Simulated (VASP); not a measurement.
# Cu (Fm-3m) in VASP: single point with LDA

Aim: the single point of Cu with LDA.

All numbers are computed with VASP 6.6.1; they aren't measurements. Logs are shortened: lines on timing, memory, paths and dates and some standing lists are left out, and cuts for length are marked.

### 1 The cell of the first run

Symmetry: Fm-3m, No. 225, cubic system. Conventional cell: a = 3.518 Å, b = 3.518 Å, c = 3.518 Å, α = 90.00°, β = 90.00°, γ = 90.00°. Within 3.3 Å of Cu (site symmetry m-3m) lie 12 Cu at 2.49 Å.

### 2 Single point, LDA

Input file INCAR:

```
PREC = Accurate ; ENCUT = 600
EDIFF = 1E-6 ; ISMEAR = 0
SIGMA = 0.1 ; LREAL = False
LASPH = True ; NELM = 120
ALGO = Normal ; ISIF = 2
LWAVE = False ; LCHARG = True
LELF = True ; LVHAR = True
NBANDS = 12 ; GGA_COMPAT = False
```

Input file KPOINTS:

```
regular mesh
0
Gamma
  20 20 20
```

Input file POSCAR:

```
Cu
1.0
    0.0000000000      1.7589678522      1.7589678522
    1.7589678522      0.0000000000      1.7589678522
    1.7589678522      1.7589678522      0.0000000000
Cu
1
Direct
    0.0000000000      0.0000000000      0.0000000000
```

Potentials or basis: VASP PAW LDA potentials, release 64 (Cu).

The run is started by

```bash
cat potpaw_LDA.64/Cu/POTCAR > POTCAR
mpirun -np 1 vasp_std > vasp.out
```

OUTCAR:

```text
PREC = Accurate
   ENCUT = 600
   EDIFF = 1E-6
   ISMEAR = 0
   LREAL = False
   LASPH = True
   NELM = 120
   ISIF = 2

 ion  position               nearest neighbor table
   1  0.000  0.000  0.000-

  LATTYP: Found a face centered cubic cell.
 ALAT       =     3.5179357044

  Lattice vectors:

 A1 = (   0.0000000000,   1.7589678522,   1.7589678522)
 A2 = (   1.7589678522,   0.0000000000,   1.7589678522)
 A3 = (   1.7589678522,   1.7589678522,   0.0000000000)

Analysis of symmetry for initial positions (statically):
=====================================================================
 Subroutine PRICEL returns:
 Original cell was already a primitive cell.

 Routine SETGRP: Setting up the symmetry group for a
 face centered cubic supercell.

 Subroutine GETGRP returns: Found 48 space group operations
 (whereof 48 operations were pure point group operations)
 out of a pool of 48 trial point group operations.

The static configuration has the point symmetry O_h .

Analysis of symmetry for dynamics (positions and initial velocities):
=====================================================================
 Subroutine PRICEL returns:
 Original cell was already a primitive cell.

 Routine SETGRP: Setting up the symmetry group for a
 face centered cubic supercell.

 Subroutine GETGRP returns: Found 48 space group operations
 (whereof 48 operations were pure point group operations)
 out of a pool of 48 trial point group operations.

The dynamic configuration has the point symmetry O_h .

 Subroutine INISYM returns: Found 48 space group operations
 (whereof 48 operations are pure point group operations),
 and found     1 'primitive' translations

----------------------------------------------------------------------------------------

                                     Primitive cell

  volume of cell :      10.8844

  direct lattice vectors                    reciprocal lattice vectors
     0.000000000  1.758967852  1.758967852    -0.284257611  0.284257611  0.284257611
     1.758967852  0.000000000  1.758967852     0.284257611 -0.284257611  0.284257611
     1.758967852  1.758967852  0.000000000     0.284257611  0.284257611 -0.284257611

  length of vectors
     2.487556192  2.487556192  2.487556192     0.492348625  0.492348625  0.492348625

  position of ions in fractional coordinates (direct lattice)
     0.000000000  0.000000000  0.000000000

  ion indices of the primitive-cell ions
   primitive index   ion index
                 1           1

----------------------------------------------------------------------------------------

 KPOINTS: regular mesh

Automatic generation of k-mesh.
 Grid dimensions read from file:
 generate k-points for:   20   20   20

 Generating k-lattice:

  Cartesian coordinates                     Fractional coordinates (reciprocal lattice)
    -0.014212881  0.014212881  0.014212881     0.050000000  0.000000000  0.000000000
     0.014212881 -0.014212881  0.014212881     0.000000000  0.050000000  0.000000000
     0.014212881  0.014212881 -0.014212881     0.000000000  0.000000000  0.050000000

  Length of vectors
     0.024617431  0.024617431  0.024617431

  Shift w.r.t. Gamma in fractional coordinates (k-lattice)
     0.000000000  0.000000000  0.000000000

 Subroutine IBZKPT returns following result:
 ===========================================

 Found    256 irreducible k-points:

 Following reciprocal coordinates:
            Coordinates               Weight
  0.000000  0.000000  0.000000      1.000000
  0.050000  0.000000  0.000000      8.000000
  0.100000  0.000000  0.000000      8.000000
  0.150000  0.000000  0.000000      8.000000
  0.200000  0.000000  0.000000      8.000000
  0.250000  0.000000  0.000000      8.000000
[... 16 lines left out ...]
 -0.400000  0.050000  0.000000     24.000000
 -0.350000  0.050000  0.000000     24.000000
 [... further k-points ...]
   k-points           NKPTS =    256   k-points in BZ     NKDIM =    256   number of bands    NBANDS=     12
   number of dos      NEDOS =    301   number of ions     NIONS =      1
   total plane-waves  NPLWV =   8000
   dimension x,y,z NGX =    20 NGY =   20 NGZ =   20
   dimension x,y,z NGXF=    40 NGYF=   40 NGZF=   40
   ions per type =               1
   NGX,Y,Z   is equivalent  to a cutoff of  13.37, 13.37, 13.37 a.u.
   NGXF,Y,Z  is equivalent  to a cutoff of  26.73, 26.73, 26.73 a.u.
 SYSTEM =  unknown system
   PREC   = accura    normal or accurate (medium, high low for compatibility)
   ISTART =      0    job   : 0-new  1-cont  2-samecut
   ICHARG =      2    charge: 1-file 2-atom 10-const
   ISPIN  =      1    spin polarized calculation?
   LNONCOLLINEAR =      F non collinear calculations
   LSORBIT =      F    spin-orbit coupling
   LASPH  =      T    aspherical Exc in radial PAW
   ENCUT  =  600.0 eV  44.10 Ry    6.64 a.u.   4.97  4.97  4.97*2*pi/ulx,y,z
   NELM   =    120;   NELMIN=  2; NELMDL= -5     # of ELM steps
   EDIFF  = 0.1E-05   stopping-criterion for ELM
   LREAL  =      F    real-space projection
   EDIFFG = 0.1E-04   stopping-criterion for IOM
   NSW    =      0    number of steps for IOM
   IBRION =     -1    ionic relax: 0-MD 1-quasi-New 2-CG
   NFREE  =      0    steps in history (QN), initial steepest desc. (CG)
   ISIF   =      2    stress and relaxation
   ISYM   =      2    0-nonsym 1-usesym 2-fastsym
   POTIM  = 0.5000    time-step for ionic-motion
   TEBEG  =    0.0;   TEEND  =   0.0 temperature during run
   PSTRESS=    0.0 pullay stress
   NELECT =      11.0000    total number of electrons
   NUPDOWN=      -1.0000    fix difference up-down
   EMIN   =  10.00;   EMAX   =-10.00  energy-range for DOS
   EFERMI =   0.00;   METHOD = LEGACY
   ISMEAR =     0;   SIGMA  =   0.10  broadening in eV -4-tet -1-fermi 0-gaus
   EFERMI_NEDOS =   21; number of points for ismear=-14 and -15
   IALGO  =     38    algorithm
   IMIX   =      4    mixing-type and parameters
     AMIX     =   0.40;   BMIX     =  1.00
     AMIX_MAG =   1.60;   BMIX_MAG =  1.00
  volume/ion in A,a.u.               =      10.88        73.45
  Fermi-wavevector in a.u.,A,eV,Ry     =   1.642875  3.104583 36.722640  2.699038
  Thomas-Fermi vector in A             =   2.733104
   LORBIT       =      0    0 simple, 1 ext, 2 COOP (PROOUT), +10 PAW based schemes
   GGA     = CA    functional components
   LHFCALC =     F    Hartree Fock is set to
   AEXX    =    0.0000 exact exchange contribution
   IVDW    =     0    specifies the selected vdW correction
   LEPSILON=     F    determine dielectric tensor
   LRPA    =     F    only Hartree local field effects (RPA)
 non-spin polarized calculation
 Gauss-broadening in eV      SIGMA  =   0.10
  energy-cutoff  :      600.00
  volume of cell :       10.88
 maximum number of plane-waves:       380
   NGX =  9   NGY =  9   NGZ =  9

 number of electron      10.9999998 magnetization

 Free energy of the ion-electron system (eV)
  ---------------------------------------------------
  ext. energy  EPLUGINS =         0.00000000
  ---------------------------------------------------
  free energy    TOTEN  =        -4.70904734 eV

  energy without entropy =       -4.70779779  energy(sigma->0) =       -4.70842256

 E-fermi :   8.3825     XC(G=0): -13.5866

 val. band max:        8.3262963677   @ k =   0.4500   0.3000   0.0000
 cond. band min:       8.3932715515   @ k =   0.5000   0.2500   0.1000
 fundamental gap:      0.0669751838
 Fermi energy:         8.3824898209

 k-point     1 :       0.0000    0.0000    0.0000
  band No.  band energies     occupation
      1      -1.5799      2.00000
      2       5.0722      2.00000
      3       5.0722      2.00000
      4       5.0722      2.00000
      5       6.0229      2.00000
      6       6.0229      2.00000
      7      31.7310      0.00000
      8      34.8549      0.00000
      9      34.8549      0.00000
     10      34.8549      0.00000
     11      37.4738      0.00000
     12      37.4738      0.00000

 k-point     2 :       0.0500    0.0000    0.0000
  band No.  band energies     occupation
      1      -1.4832      2.00000
      2       5.0498      2.00000
      3       5.0921      2.00000
      4       5.0921      2.00000
      5       6.0148      2.00000
      6       6.0148      2.00000
      7      31.2995      0.00000
      8      33.5296      0.00000
      9      34.5506      0.00000
     10      34.5506      0.00000
     11      37.9070      0.00000
     12      37.9070      0.00000

 k-point     3 :       0.1000    0.0000    0.0000
  band No.  band energies     occupation
      1      -1.1958      2.00000
      2       4.9877      2.00000
      3       5.1453      2.00000
      4       5.1453      2.00000
      5       5.9963      2.00000
      6       5.9963      2.00000
      7      29.3953      0.00000
      8      32.6808      0.00000
      9      33.9547      0.00000
     10      33.9547      0.00000
     11      38.8481      0.00000
     12      38.8481      0.00000
[... 286 lines left out ...]
 k-point    23 :      -0.4000    0.0500    0.0000
  band No.  band energies     occupation
      1       2.7070      2.00000
      2       5.0485      2.00000
      3       5.1016      2.00000
      4       5.8663      2.00000
      5       6.5247      2.00000
      6       7.0155      2.00000
      7      14.2609      0.00000
      8      29.1570      0.00000
      9      31.1227      0.00000
     10      32.0216      0.00000
     11      35.0008      0.00000
     12      36.4419      0.00000

 k-point    24 :      -0.3500    0.0500    0.0000
  band No.  band energies     occupation
      1       2.3702      2.00000
      2       5.1058      2.00000
      3       5.1516      2.00000
      4       5.2914      2.00000
      5       6.3768      2.00000
      6       6.6933      2.00000
      7      16.1737      0.00000
      8      29.1249      0.00000
      9      31.5143      0.00000
     10      32.7977      0.00000
     11      35.0703      0.00000
     12      36.9183      0.00000

 [... further k-points ...]

------------------------ aborting loop because EDIFF is reached ----------------------------------------

  FORCE on cell =-STRESS in cart. coord.  units (eV):
  Direction    XX          YY          ZZ          XY          YZ          ZX
  --------------------------------------------------------------------------------------
  -------------------------------------------------------------------------------------
  Total        0.0668363      0.0668363      0.0668363     -0.0000000     -0.0000000      0.0000000
  in kB        9.8382790      9.8382790      9.8382790     -0.0000000     -0.0000000      0.0000000
  external PRESSURE =       9.8382790 kB  Pullay stress =       0.0000000 kB

 VOLUME and BASIS-vectors are now :
 -----------------------------------------------------------------------------
  energy-cutoff  :      600.00
  volume of cell :       10.88
      direct lattice vectors                 reciprocal lattice vectors
     0.000000000  1.758967852  1.758967852    -0.284257611  0.284257611  0.284257611
     1.758967852  0.000000000  1.758967852     0.284257611 -0.284257611  0.284257611
     1.758967852  1.758967852  0.000000000     0.284257611  0.284257611 -0.284257611

 POSITION                                       TOTAL-FORCE (eV/Angst)
 -----------------------------------------------------------------------------------
      0.00000      0.00000      0.00000         0.000000     -0.000000      0.000000
 -----------------------------------------------------------------------------------
    total drift:                                0.000000      0.000000      0.000000

  FREE ENERGIE OF THE ION-ELECTRON SYSTEM (eV)
  ---------------------------------------------------
  free  energy   TOTEN  =        -4.7090473418 eV

  energy  without entropy=       -4.7077977857  energy(sigma->0) =       -4.70842256
```

It took 29 s on 1 thread of Intel Xeon (Emerald Rapids), shared host; peak memory 0.15 GiB.

Results:

```yaml
Free_energy: -4.7090 eV
Pressure: 1.0 GPa
Band_gap_on_the_k_mesh: zero (an odd number of electrons rules out a gap without spin polarisation)
```

Levels at points of the mesh, in eV from the Fermi level:
```csv
k point,band 3,band 4,band 5,band 6,band 7,band 8,band 9,band 10
"(0.00, 0.00, 0.00)",-3.31,-3.31,-2.36,-2.36,23.35,26.47,26.47,26.47
"(0.50, 0.00, 0.00)",-3.34,-1.72,-1.72,-1.20,4.18,21.83,23.23,23.23
"(0.50, 0.50, 0.00)",-1.73,-1.56,-1.56,1.45,7.73,13.67,13.67,18.52
```

The gap in the log of VASP goes by the Fermi energy; the results here count the filled bands.